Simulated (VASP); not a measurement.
# MnO2 (P4_2/mnm) in VASP: single point with r2SCAN

Aim: the single point of MnO2 with r2SCAN.

All numbers are computed with VASP 6.6.1; they aren't measurements. Logs are shortened: lines on timing, memory, paths and dates and some standing lists are left out, and cuts for length are marked.

## 1. The cell of the first run

Symmetry: P4_2/mnm, No. 136, tetragonal system. The conventional cell has a = 4.398 Å, b = 4.398 Å, c = 2.863 Å, α = 90.00°, β = 90.00°, γ = 90.00°. Mn (site symmetry mmm) has 6 O at 1.88 to 1.90 Å within 2.5 Å. Within 2.5 Å of O (site symmetry m2m) lie 3 Mn at 1.88 to 1.90 Å and 1 O at 2.42 Å.

## 2. Single point, r2SCAN

The input, POSCAR:

```
MnO2
1.0
    4.3980611803      0.0000000000      0.0000000000
    0.0000000000      4.3980611803      0.0000000000
    0.0000000000      0.0000000000      2.8631967345
Mn O
2 4
Direct
    0.0000000000      0.0000000000      0.0000000000
    0.5000000000      0.5000000000      0.5000000000
    0.3051194330      0.3051194330      0.0000000000
    0.1948805670      0.8051194330      0.5000000000
    0.6948805670      0.6948805670      0.0000000000
    0.8051194330      0.1948805670      0.5000000000
```

The input, INCAR.step1:

```
ALGO = Normal
EDIFF = 1E-5
ENCUT = 770
GGA = PE
GGA_COMPAT = F
ISMEAR = 0
LASPH = T
LCHARG = F
LREAL = F
LWAVE = T
NBANDS = 36
NELM = 120
PREC = Accurate
SIGMA = 0.05
```

The input, INCAR.step2:

```
ALGO = Normal
EDIFF = 1E-6
ENCUT = 770
GGA_COMPAT = F
ISIF = 2
ISMEAR = 0
ISTART = 1
LASPH = T
LCHARG = F
LMIXTAU = T
LREAL = F
LWAVE = F
METAGGA = R2SCAN
NBANDS = 36
NELM = 120
PREC = Accurate
SIGMA = 0.05
```

The input, KPOINTS:

```
k-points
0
Gamma
  6 6 10
```

Potentials or basis: VASP PAW PBE potentials, release 64 (Mn_sv, O).

Run with:

```console
> cat potpaw_PBE.64/Mn_sv/POTCAR potpaw_PBE.64/O/POTCAR > POTCAR
> cp INCAR.step1 INCAR
> mpirun -np 1 vasp_std > vasp.out
> cp INCAR.step2 INCAR
> mpirun -np 1 vasp_std > vasp.out
```

OUTCAR:

```text
EDIFF = 1E-6
   ENCUT = 770
   ISIF = 2
   ISMEAR = 0
   ISTART = 1
   LASPH = T
   LREAL = F
   METAGGA = R2SCAN
   NELM = 120
   PREC = Accurate

 ion  position               nearest neighbor table
   1  0.000  0.000  0.000-   4 1.88   6 1.88   4 1.88   6 1.88   5 1.90   3 1.90
   2  0.500  0.500  0.500-   3 1.88   5 1.88   3 1.88   5 1.88   4 1.90   6 1.90
   3  0.305  0.305  0.000-   2 1.88   2 1.88   1 1.90
   4  0.195  0.805  0.500-   1 1.88   1 1.88   2 1.90
   5  0.695  0.695  0.000-   2 1.88   2 1.88   1 1.90
   6  0.805  0.195  0.500-   1 1.88   1 1.88   2 1.90

  LATTYP: Found a simple tetragonal cell.
 ALAT       =     4.3980611803
 C/A-ratio  =     0.6510133937

  Lattice vectors:

 A1 = (   4.3980611803,   0.0000000000,   0.0000000000)
 A2 = (   0.0000000000,   4.3980611803,   0.0000000000)
 A3 = (   0.0000000000,   0.0000000000,   2.8631967345)

Analysis of symmetry for initial positions (statically):
=====================================================================
 Subroutine PRICEL returns:
 Original cell was already a primitive cell.

 Routine SETGRP: Setting up the symmetry group for a
 simple tetragonal supercell.

 Subroutine GETGRP returns: Found 16 space group operations
 (whereof  8 operations were pure point group operations)
 out of a pool of 16 trial point group operations.

The static configuration has the point symmetry D_2h.
 The point group associated with its full space group is D_4h.

Analysis of symmetry for dynamics (positions and initial velocities):
=====================================================================
 Subroutine PRICEL returns:
 Original cell was already a primitive cell.

 Routine SETGRP: Setting up the symmetry group for a
 simple tetragonal supercell.

 Subroutine GETGRP returns: Found 16 space group operations
 (whereof  8 operations were pure point group operations)
 out of a pool of 16 trial point group operations.

The dynamic configuration has the point symmetry D_2h.
 The point group associated with its full space group is D_4h.

 Subroutine INISYM returns: Found 16 space group operations
 (whereof  8 operations are pure point group operations),
 and found     1 'primitive' translations

----------------------------------------------------------------------------------------

                                     Primitive cell

  volume of cell :      55.3826

  direct lattice vectors                    reciprocal lattice vectors
     4.398061180  0.000000000  0.000000000     0.227372917  0.000000000  0.000000000
     0.000000000  4.398061180  0.000000000     0.000000000  0.227372917  0.000000000
     0.000000000  0.000000000  2.863196734     0.000000000  0.000000000  0.349259968

  length of vectors
     4.398061180  4.398061180  2.863196734     0.227372917  0.227372917  0.349259968

  position of ions in fractional coordinates (direct lattice)
     0.000000000  0.000000000  0.000000000
     0.500000000  0.500000000  0.500000000
     0.305119433  0.305119433  0.000000000
     0.194880567  0.805119433  0.500000000
     0.694880567  0.694880567  0.000000000
     0.805119433  0.194880567  0.500000000

  ion indices of the primitive-cell ions
   primitive index   ion index
                 1           1
                 2           2
                 3           3
                 4           4
                 5           5
                 6           6

----------------------------------------------------------------------------------------

 KPOINTS: k-points

Automatic generation of k-mesh.
 Grid dimensions read from file:
 generate k-points for:    6    6   10

 Generating k-lattice:

  Cartesian coordinates                     Fractional coordinates (reciprocal lattice)
     0.037895486  0.000000000  0.000000000     0.166666667  0.000000000  0.000000000
     0.000000000  0.037895486  0.000000000     0.000000000  0.166666667  0.000000000
     0.000000000  0.000000000  0.034925997     0.000000000  0.000000000  0.100000000

  Length of vectors
     0.037895486  0.037895486  0.034925997

  Shift w.r.t. Gamma in fractional coordinates (k-lattice)
     0.000000000  0.000000000  0.000000000

 Subroutine IBZKPT returns following result:
 ===========================================

 Found     60 irreducible k-points:

 Following reciprocal coordinates:
            Coordinates               Weight
  0.000000  0.000000  0.000000      1.000000
  0.166667  0.000000  0.000000      4.000000
  0.333333  0.000000  0.000000      4.000000
  0.500000  0.000000  0.000000      2.000000
  0.166667  0.166667  0.000000      4.000000
  0.333333  0.166667  0.000000      8.000000
[... 16 lines left out ...]
  0.333333  0.000000  0.200000      8.000000
  0.500000  0.000000  0.200000      4.000000
 [... further k-points ...]
   k-points           NKPTS =     60   k-points in BZ     NKDIM =     60   number of bands    NBANDS=     36
   number of dos      NEDOS =    301   number of ions     NIONS =      6
   total plane-waves  NPLWV =  44800
   dimension x,y,z NGX =    40 NGY =   40 NGZ =   28
   dimension x,y,z NGXF=    80 NGYF=   80 NGZF=   56
   ions per type =               2   4
   NGX,Y,Z   is equivalent  to a cutoff of  15.12, 15.12, 16.26 a.u.
   NGXF,Y,Z  is equivalent  to a cutoff of  30.24, 30.24, 32.52 a.u.
 SYSTEM =  unknown system
   PREC   = accura    normal or accurate (medium, high low for compatibility)
   ISTART =      1    job   : 0-new  1-cont  2-samecut
   ICHARG =      0    charge: 1-file 2-atom 10-const
   ISPIN  =      1    spin polarized calculation?
   LNONCOLLINEAR =      F non collinear calculations
   LSORBIT =      F    spin-orbit coupling
   LASPH  =      T    aspherical Exc in radial PAW
   ENCUT  =  770.0 eV  56.59 Ry    7.52 a.u.   9.95  9.95  6.48*2*pi/ulx,y,z
   NELM   =    120;   NELMIN=  2; NELMDL=  0     # of ELM steps
   EDIFF  = 0.1E-05   stopping-criterion for ELM
   LREAL  =      F    real-space projection
   EDIFFG = 0.1E-04   stopping-criterion for IOM
   NSW    =      0    number of steps for IOM
   IBRION =     -1    ionic relax: 0-MD 1-quasi-New 2-CG
   NFREE  =      0    steps in history (QN), initial steepest desc. (CG)
   ISIF   =      2    stress and relaxation
   ISYM   =      2    0-nonsym 1-usesym 2-fastsym
   POTIM  = 0.5000    time-step for ionic-motion
   TEBEG  =    0.0;   TEEND  =   0.0 temperature during run
   PSTRESS=    0.0 pullay stress
   NELECT =      54.0000    total number of electrons
   NUPDOWN=      -1.0000    fix difference up-down
   EMIN   =  10.00;   EMAX   =-10.00  energy-range for DOS
   EFERMI =   0.00;   METHOD = LEGACY
   ISMEAR =     0;   SIGMA  =   0.05  broadening in eV -4-tet -1-fermi 0-gaus
   EFERMI_NEDOS =   21; number of points for ismear=-14 and -15
   IALGO  =     38    algorithm
   IMIX   =      4    mixing-type and parameters
     AMIX     =   0.40;   BMIX     =  1.00
     AMIX_MAG =   1.60;   BMIX_MAG =  1.00
  volume/ion in A,a.u.               =       9.23        62.29
  Fermi-wavevector in a.u.,A,eV,Ry     =   1.623360  3.067706 35.855402  2.635298
  Thomas-Fermi vector in A             =   2.716823
   LORBIT       =      0    0 simple, 1 ext, 2 COOP (PROOUT), +10 PAW based schemes
   METAGGA = R2SCAN    functional components
   LHFCALC =     F    Hartree Fock is set to
   AEXX    =    0.0000 exact exchange contribution
   IVDW    =     0    specifies the selected vdW correction
   LEPSILON=     F    determine dielectric tensor
   LRPA    =     F    only Hartree local field effects (RPA)
 non-spin polarized calculation
 Gauss-broadening in eV      SIGMA  =   0.05
  energy-cutoff  :      770.00
  volume of cell :       55.38
 maximum number of plane-waves:      2714
 NGX is ok and might be reduce to    40
   NGX = 19   NGY = 19   NGZ = 13

 number of electron      54.0000015 magnetization

 Free energy of the ion-electron system (eV)
  ---------------------------------------------------
  ext. energy  EPLUGINS =         0.00000000
  ---------------------------------------------------
  free energy    TOTEN  =       -62.64220462 eV

  energy without entropy =      -62.62939058  energy(sigma->0) =      -62.63579760

 E-fermi :   6.4350     XC(G=0): -12.9011

 val. band max:        6.4253814616   @ k =   0.3333   0.1667   0.0000
 cond. band min:       6.4364832589   @ k =   0.5000   0.1667   0.1000
 fundamental gap:      0.0111017973
 Fermi energy:         6.4350418612

 k-point     1 :       0.0000    0.0000    0.0000
  band No.  band energies     occupation
      1     -76.5971      2.00000
      2     -76.5939      2.00000
      3     -44.2203      2.00000
      4     -44.2203      2.00000
      5     -43.9830      2.00000
      6     -43.9830      2.00000
[... 28 lines left out ...]
     35      14.9382      0.00000
     36      18.5122      0.00000

 k-point     2 :       0.1667    0.0000    0.0000
  band No.  band energies     occupation
      1     -76.5969      2.00000
      2     -76.5941      2.00000
      3     -44.2201      2.00000
      4     -44.2200      2.00000
      5     -43.9833      2.00000
      6     -43.9833      2.00000
[... 28 lines left out ...]
     35      15.3194      0.00000
     36      18.5161      0.00000

 k-point     3 :       0.3333    0.0000    0.0000
  band No.  band energies     occupation
      1     -76.5963      2.00000
      2     -76.5947      2.00000
      3     -44.2196      2.00000
      4     -44.2196      2.00000
      5     -43.9840      2.00000
      6     -43.9840      2.00000
[... 28 lines left out ...]
     35      16.2610      0.00000
     36      18.1991      0.00000
[... 742 lines left out ...]
 k-point    23 :       0.3333    0.0000    0.2000
  band No.  band energies     occupation
      1     -76.5929      2.00000
      2     -76.5915      2.00000
      3     -44.2166      2.00000
      4     -44.2166      2.00000
      5     -43.9767      2.00000
      6     -43.9766      2.00000
[... 28 lines left out ...]
     35      17.2374      0.00000
     36      19.2282      0.00000

 k-point    24 :       0.5000    0.0000    0.2000
  band No.  band energies     occupation
      1     -76.5922      2.00000
      2     -76.5922      2.00000
      3     -44.2165      2.00000
      4     -44.2165      2.00000
      5     -43.9769      2.00000
      6     -43.9769      2.00000
[... 28 lines left out ...]
     35      18.2624      0.00000
     36      18.2624      0.00000

 [... further k-points ...]

------------------------ aborting loop because EDIFF is reached ----------------------------------------

  FORCE on cell =-STRESS in cart. coord.  units (eV):
  Direction    XX          YY          ZZ          XY          YZ          ZX
  --------------------------------------------------------------------------------------
  -------------------------------------------------------------------------------------
  Total       -4.1171954     -4.1171954     -5.5502468      0.0000000      0.0000000      0.0000000
  in kB     -119.1072891   -119.1072891   -160.5643611      0.0000000      0.0000000      0.0000000
  external PRESSURE =    -132.9263131 kB  Pullay stress =       0.0000000 kB

 VOLUME and BASIS-vectors are now :
 -----------------------------------------------------------------------------
  energy-cutoff  :      770.00
  volume of cell :       55.38
      direct lattice vectors                 reciprocal lattice vectors
     4.398061180  0.000000000  0.000000000     0.227372917  0.000000000  0.000000000
     0.000000000  4.398061180  0.000000000     0.000000000  0.227372917  0.000000000
     0.000000000  0.000000000  2.863196734     0.000000000  0.000000000  0.349259968

 POSITION                                       TOTAL-FORCE (eV/Angst)
 -----------------------------------------------------------------------------------
      0.00000      0.00000      0.00000        -0.000000      0.000000      0.000000
      2.19903      2.19903      1.43160        -0.000000      0.000000      0.000000
      1.34193      1.34193      0.00000        -0.201646     -0.201646      0.000000
      0.85710      3.54096      1.43160         0.201646     -0.201646      0.000000
      3.05613      3.05613      0.00000         0.201646      0.201646     -0.000000
      3.54096      0.85710      1.43160        -0.201646      0.201646     -0.000000
 -----------------------------------------------------------------------------------
    total drift:                                0.000000      0.000000     -0.000000

  FREE ENERGIE OF THE ION-ELECTRON SYSTEM (eV)
  ---------------------------------------------------
  free  energy   TOTEN  =       -62.6422046226 eV

  energy  without entropy=      -62.6293905754  energy(sigma->0) =      -62.63579760
```

It took 9.9 min on 1 thread of Intel Xeon Platinum 8259CL at 2.50GHz (Skylake/Cascade Lake), shared host; peak memory 0.32 GiB.

What came out:

```
Free energy            : -62.6422 eV
Pressure               : -13.3 GPa
Largest force          : 0.285 eV/Å
Band gap on the k mesh : zero (bands 27 and 28 overlap by 0.92 eV)
```

Forces in eV/Å, atoms in the order of the input:
```
Mn   0.000  0.000  0.000
Mn   0.000  0.000  0.000
O   -0.202 -0.202  0.000
O    0.202 -0.202  0.000
O    0.202  0.202  0.000
O   -0.202  0.202  0.000
```

Stress tensor (GPa, compression positive):
```
-11.91   0.00   0.00
  0.00 -11.91   0.00
  0.00   0.00 -16.06
```

Caveat: the cell stands under tension; the PAW data sets were made with another functional, which shifts forces and pressure a little; the run has no spin polarisation; semilocal functionals often make such compounds metallic where correlation or magnetic order opens a gap, which also shifts bond lengths. With open d or f shells a metallic result of r2SCAN can be an artefact of self-interaction; +U or a hybrid may open a gap.
